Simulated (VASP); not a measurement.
# S (Im-3m) in VASP: notebook

Runs on S. Level: LDA. Tasks: single point.

Program: VASP 6.6.1. These are calculated values, not measurements. Logs are shortened: lines on timing, memory, paths and dates and some standing lists are left out, and cuts for length are marked.

### Step 1. The cell of the first run

Symmetry: Im-3m, No. 229, cubic system. The conventional cell has a = 2.861 Å, b = 2.861 Å, c = 2.861 Å, α = 90.00°, β = 90.00°, γ = 90.00°. S (site symmetry m-3m) has 14 S at 2.48 to 2.86 Å within 3.3 Å.

This isn't the form of S at room conditions, which is orthorhombic, of S8 rings.

### Step 2. Single point, LDA

Input file INCAR:

```
SYSTEM = S
PREC     = Accurate       ! precision mode
ENCUT    = 500            ! plane-wave cutoff, eV
EDIFF    = 1E-6           ! SCF threshold, eV
ISMEAR   = -1             ! smearing method
SIGMA    = 0.08           ! smearing width, eV
LREAL    = .FALSE.        ! projectors in reciprocal space
LASPH    = .TRUE.         ! aspherical terms in the spheres
NELM     = 120            ! most SCF steps
ALGO     = Normal         ! electronic algorithm
ISIF     = 2              ! what is computed and relaxed
LWAVE    = .FALSE.        ! write WAVECAR
LCHARG   = .FALSE.        ! write CHGCAR
ISYM     = 0            
NBANDS   = 9              ! bands
GGA_COMPAT= .FALSE.
```

Input file KPOINTS:

```
Automatic mesh
0
G
  16 16 16
  0 0 0
```

Input file POSCAR:

```
S
1.0
   -1.4305240323      1.4305240323      1.4305240323
    1.4305240323     -1.4305240323      1.4305240323
    1.4305240323      1.4305240323     -1.4305240323
S
1
Direct
    0.0000000000      0.0000000000      0.0000000000
```

Potentials or basis: VASP PAW LDA potentials, release 64 (S).

Run with:

```bash
cat potpaw_LDA.64/S/POTCAR > POTCAR
mpirun -np 1 vasp_std > vasp.out
```

OUTCAR:

```text
SYSTEM = S
   PREC = Accurate
   ENCUT = 500
   EDIFF = 1E-6
   ISMEAR = -1
   LREAL = .FALSE.
   LASPH = .TRUE.
   NELM = 120
   ISIF = 2
   ISYM = 0

 ion  position               nearest neighbor table
   1  0.000  0.000  0.000-

IMPORTANT INFORMATION: All symmetrisations will be switched off!
NOSYMM: (Re-)initialisation of all symmetry stuff for point group C_1.

----------------------------------------------------------------------------------------

                                     Primitive cell

  volume of cell :      11.7097

  direct lattice vectors                    reciprocal lattice vectors
    -1.430524032  1.430524032  1.430524032     0.000000000  0.349522265  0.349522265
     1.430524032 -1.430524032  1.430524032     0.349522265  0.000000000  0.349522265
     1.430524032  1.430524032 -1.430524032     0.349522265  0.349522265  0.000000000

  length of vectors
     2.477740305  2.477740305  2.477740305     0.494299128  0.494299128  0.494299128

  position of ions in fractional coordinates (direct lattice)
     0.000000000  0.000000000  0.000000000

  ion indices of the primitive-cell ions
   primitive index   ion index
                 1           1

----------------------------------------------------------------------------------------

 KPOINTS: Automatic mesh

Automatic generation of k-mesh.
 Grid dimensions read from file:
 generate k-points for:   16   16   16

 Generating k-lattice:

  Cartesian coordinates                     Fractional coordinates (reciprocal lattice)
     0.000000000  0.021845142  0.021845142     0.062500000  0.000000000  0.000000000
     0.021845142  0.000000000  0.021845142     0.000000000  0.062500000  0.000000000
     0.021845142  0.021845142  0.000000000     0.000000000  0.000000000  0.062500000

  Length of vectors
     0.030893695  0.030893695  0.030893695

  Shift w.r.t. Gamma in fractional coordinates (k-lattice)
     0.000000000  0.000000000  0.000000000

 Subroutine IBZKPT returns following result:
 ===========================================

 Found   2052 irreducible k-points:

 Following reciprocal coordinates:
            Coordinates               Weight
  0.000000  0.000000  0.000000      1.000000
  0.062500  0.000000  0.000000      2.000000
  0.000000  0.062500  0.000000      2.000000
  0.000000  0.000000  0.062500      2.000000
  0.062500  0.000000 -0.062500      2.000000
  0.062500 -0.062500  0.000000      2.000000
[... 16 lines left out ...]
  0.250000  0.000000 -0.250000      2.000000
  0.250000 -0.250000  0.000000      2.000000
 [... further k-points ...]
   k-points           NKPTS =   2052   k-points in BZ     NKDIM =   2052   number of bands    NBANDS=      9
   number of dos      NEDOS =    301   number of ions     NIONS =      1
   total plane-waves  NPLWV =   5832
   dimension x,y,z NGX =    18 NGY =   18 NGZ =   18
   dimension x,y,z NGXF=    36 NGYF=   36 NGZF=   36
   ions per type =               1
   NGX,Y,Z   is equivalent  to a cutoff of  12.08, 12.08, 12.08 a.u.
   NGXF,Y,Z  is equivalent  to a cutoff of  24.15, 24.15, 24.15 a.u.
 SYSTEM =  S
   PREC   = accura    normal or accurate (medium, high low for compatibility)
   ISTART =      0    job   : 0-new  1-cont  2-samecut
   ICHARG =      2    charge: 1-file 2-atom 10-const
   ISPIN  =      1    spin polarized calculation?
   LNONCOLLINEAR =      F non collinear calculations
   LSORBIT =      F    spin-orbit coupling
   LASPH  =      T    aspherical Exc in radial PAW
   ENCUT  =  500.0 eV  36.75 Ry    6.06 a.u.   4.52  4.52  4.52*2*pi/ulx,y,z
   NELM   =    120;   NELMIN=  2; NELMDL= -5     # of ELM steps
   EDIFF  = 0.1E-05   stopping-criterion for ELM
   LREAL  =      F    real-space projection
   EDIFFG = 0.1E-04   stopping-criterion for IOM
   NSW    =      0    number of steps for IOM
   IBRION =     -1    ionic relax: 0-MD 1-quasi-New 2-CG
   NFREE  =      0    steps in history (QN), initial steepest desc. (CG)
   ISIF   =      2    stress and relaxation
   ISYM   =      0    0-nonsym 1-usesym 2-fastsym
   POTIM  = 0.5000    time-step for ionic-motion
   TEBEG  =    0.0;   TEEND  =   0.0 temperature during run
   PSTRESS=    0.0 pullay stress
   NELECT =       6.0000    total number of electrons
   NUPDOWN=      -1.0000    fix difference up-down
   EMIN   =  10.00;   EMAX   =-10.00  energy-range for DOS
   EFERMI =   0.00;   METHOD = LEGACY
   ISMEAR =    -1;   SIGMA  =   0.08  broadening in eV -4-tet -1-fermi 0-gaus
   EFERMI_NEDOS =   21; number of points for ismear=-14 and -15
   IALGO  =     38    algorithm
   IMIX   =      4    mixing-type and parameters
     AMIX     =   0.40;   BMIX     =  1.00
     AMIX_MAG =   1.60;   BMIX_MAG =  1.00
  volume/ion in A,a.u.               =      11.71        79.02
  Fermi-wavevector in a.u.,A,eV,Ry     =   1.310016  2.475572 23.349545  1.716143
  Thomas-Fermi vector in A             =   2.440576
   LORBIT       =      0    0 simple, 1 ext, 2 COOP (PROOUT), +10 PAW based schemes
   GGA     = CA    functional components
   LHFCALC =     F    Hartree Fock is set to
   AEXX    =    0.0000 exact exchange contribution
   IVDW    =     0    specifies the selected vdW correction
   LEPSILON=     F    determine dielectric tensor
   LRPA    =     F    only Hartree local field effects (RPA)
 non-spin polarized calculation
  energy-cutoff  :      500.00
  volume of cell :       11.71
 maximum number of plane-waves:       321
   NGX =  9   NGY =  9   NGZ =  9

 number of electron       5.9999998 magnetization

 Free energy of the ion-electron system (eV)
  ---------------------------------------------------
  ext. energy  EPLUGINS =         0.00000000
  ---------------------------------------------------
  free energy    TOTEN  =        -3.58518567 eV

  energy without entropy =       -3.57550299  energy(sigma->0) =       -3.58034433

 E-fermi :  12.6663     XC(G=0): -12.7524

 val. band max:       12.6490472323   @ k =   0.1250   0.1250  -0.3750
 cond. band min:      12.6980747161   @ k =   0.1875   0.0000   0.0000
 fundamental gap:      0.0490274838
 Fermi energy:        12.6663171333

 k-point     1 :       0.0000    0.0000    0.0000
  band No.  band energies     occupation
      1      -7.8521      2.00000
      2      17.5372      0.00000
      3      17.5372      0.00000
      4      17.5372      0.00000
      5      25.0060      0.00000
      6      25.0060      0.00000
      7      25.0060      0.00000
      8      29.5259      0.00000
      9      29.5259      0.00000

 k-point     2 :       0.0625    0.0000    0.0000
  band No.  band energies     occupation
      1      -7.7222      2.00000
      2      16.8259      0.00000
      3      17.1754      0.00000
      4      17.4755      0.00000
      5      24.6476      0.00000
      6      25.0544      0.00000
      7      25.6038      0.00000
      8      28.7589      0.00000
      9      29.3986      0.00000

 k-point     3 :       0.0000    0.0625    0.0000
  band No.  band energies     occupation
      1      -7.7222      2.00000
      2      16.8259      0.00000
      3      17.1754      0.00000
      4      17.4755      0.00000
      5      24.6476      0.00000
      6      25.0544      0.00000
      7      25.6038      0.00000
      8      28.7589      0.00000
      9      29.3986      0.00000

 k-point     4 :       0.0000    0.0000    0.0625
  band No.  band energies     occupation
      1      -7.7222      2.00000
      2      16.8259      0.00000
      3      17.1754      0.00000
      4      17.4755      0.00000
      5      24.6476      0.00000
      6      25.0544      0.00000
      7      25.6038      0.00000
      8      28.7589      0.00000
      9      29.3986      0.00000

 k-point     5 :       0.0625    0.0000   -0.0625
  band No.  band energies     occupation
      1      -7.7222      2.00000
      2      16.8259      0.00000
      3      17.1754      0.00000
      4      17.4755      0.00000
      5      24.6476      0.00000
      6      25.0544      0.00000
      7      25.6038      0.00000
      8      28.7589      0.00000
      9      29.3986      0.00000

 k-point     6 :       0.0625   -0.0625    0.0000
  band No.  band energies     occupation
      1      -7.7222      2.00000
      2      16.8259      0.00000
      3      17.1754      0.00000
      4      17.4755      0.00000
      5      24.6476      0.00000
      6      25.0544      0.00000
      7      25.6038      0.00000
      8      28.7589      0.00000
      9      29.3986      0.00000
[... 169 lines left out ...]
 k-point    21 :       0.0000    0.2500    0.0000
  band No.  band energies     occupation
      1      -5.7958      2.00000
      2      10.1701      2.00000
      3      14.5188      0.00000
      4      16.7127      0.00000
      5      21.8140      0.00000
      6      22.4753      0.00000
      7      29.4304      0.00000
      8      29.5673      0.00000
      9      31.7232      0.00000

 k-point    22 :       0.0000    0.0000    0.2500
  band No.  band energies     occupation
      1      -5.7958      2.00000
      2      10.1701      2.00000
      3      14.5188      0.00000
      4      16.7127      0.00000
      5      21.8140      0.00000
      6      22.4753      0.00000
      7      29.4304      0.00000
      8      29.5673      0.00000
      9      31.7232      0.00000

 k-point    23 :       0.2500    0.0000   -0.2500
  band No.  band energies     occupation
      1      -5.7958      2.00000
      2      10.1701      2.00000
      3      14.5188      0.00000
      4      16.7127      0.00000
      5      21.8140      0.00000
      6      22.4753      0.00000
      7      29.4304      0.00000
      8      29.5673      0.00000
      9      31.7232      0.00000

 k-point    24 :       0.2500   -0.2500    0.0000
  band No.  band energies     occupation
      1      -5.7958      2.00000
      2      10.1701      2.00000
      3      14.5188      0.00000
      4      16.7127      0.00000
      5      21.8140      0.00000
      6      22.4753      0.00000
      7      29.4304      0.00000
      8      29.5673      0.00000
      9      31.7232      0.00000

 [... further k-points ...]

------------------------ aborting loop because EDIFF is reached ----------------------------------------

  FORCE on cell =-STRESS in cart. coord.  units (eV):
  Direction    XX          YY          ZZ          XY          YZ          ZX
  --------------------------------------------------------------------------------------
  -------------------------------------------------------------------------------------
  Total        2.6528682      2.6528682      2.6528682      0.0000010      0.0000010      0.0000008
  in kB      362.9784132    362.9784008    362.9784043      0.0001323      0.0001356      0.0001086
  external PRESSURE =     362.9784061 kB  Pullay stress =       0.0000000 kB

 VOLUME and BASIS-vectors are now :
 -----------------------------------------------------------------------------
  energy-cutoff  :      500.00
  volume of cell :       11.71
      direct lattice vectors                 reciprocal lattice vectors
    -1.430524032  1.430524032  1.430524032     0.000000000  0.349522265  0.349522265
     1.430524032 -1.430524032  1.430524032     0.349522265  0.000000000  0.349522265
     1.430524032  1.430524032 -1.430524032     0.349522265  0.349522265  0.000000000

 POSITION                                       TOTAL-FORCE (eV/Angst)
 -----------------------------------------------------------------------------------
      0.00000      0.00000      0.00000        -0.000000      0.000000     -0.000000
 -----------------------------------------------------------------------------------
    total drift:                               -0.000000      0.000000     -0.000000

  FREE ENERGIE OF THE ION-ELECTRON SYSTEM (eV)
  ---------------------------------------------------
  free  energy   TOTEN  =        -3.5851856716 eV

  energy  without entropy=       -3.5755029913  energy(sigma->0) =       -3.58034433
```

Run time: 2.4 min. Hardware: 1 thread of Intel Xeon 8481C, shared host; peak memory 0.27 GiB.

Results:

```yaml
Free_energy: -3.5852 eV
Pressure: 36.3 GPa
Band_gap_on_the_k_mesh: zero (bands 3 and 4 overlap by 11.36 eV)
```

Caveat: the cell stands under pressure.

### Step 3. Single point, LDA (7.32 Å³/atom)

This run uses another cell than the first one, of 7.32 Å³/atom.

Input file INCAR:

```
SYSTEM = S
ALGO = Normal
EDIFF = 1E-6
ENCUT = 500
GGA_COMPAT = .FALSE.
ISIF = 2
ISMEAR = -1
LASPH = .TRUE.
LCHARG = .FALSE.
LREAL = .FALSE.
LWAVE = .FALSE.
NBANDS = 9
NELM = 120
PREC = Accurate
SIGMA = 0.08
```

Input file KPOINTS:

```
k-points
0
G
  16 16 16
  0 0 0
```

Input file POSCAR:

```
S
1.0
   -1.2230808432      1.2230808432      1.2230808432
    1.2230808432     -1.2230808432      1.2230808432
    1.2230808432      1.2230808432     -1.2230808432
S
1
Direct
    0.0000000000      0.0000000000      0.0000000000
```

Potentials or basis: VASP PAW LDA potentials, release 64 (S).

Run with:

```bash
cat potpaw_LDA.64/S/POTCAR > POTCAR
mpirun -np 1 vasp_std > vasp.out
```

Wall time 6.8 s (1 thread of Intel Xeon 8481C, shared host); peak memory 0.11 GiB.

The run converged. Its results:

```yaml
Free_energy: -0.3444 eV
Pressure: 258.2 GPa
Band_gap_on_the_k_mesh: zero (bands 3 and 4 overlap by 21.10 eV)
```

Levels at points of the mesh, in eV from the Fermi level:
```csv
k point,band 1,band 2,band 3,band 4,band 5,band 6,band 7,band 8
"(0.00, 0.00, 0.00)",-28.38,9.90,9.90,9.90,12.56,12.56,12.56,18.85
"(0.50, 0.00, 0.00)",-16.95,-16.79,1.16,5.10,5.50,9.11,24.82,25.95
"(0.50, 0.50, 0.50)",-7.75,-7.75,-7.75,-4.09,-2.76,-2.76,31.91,31.91
```

Caveat: the cell stands under pressure.

(Continued in part 2 of 2.)

The gap in the log of VASP goes by the Fermi energy; the results here count the filled bands.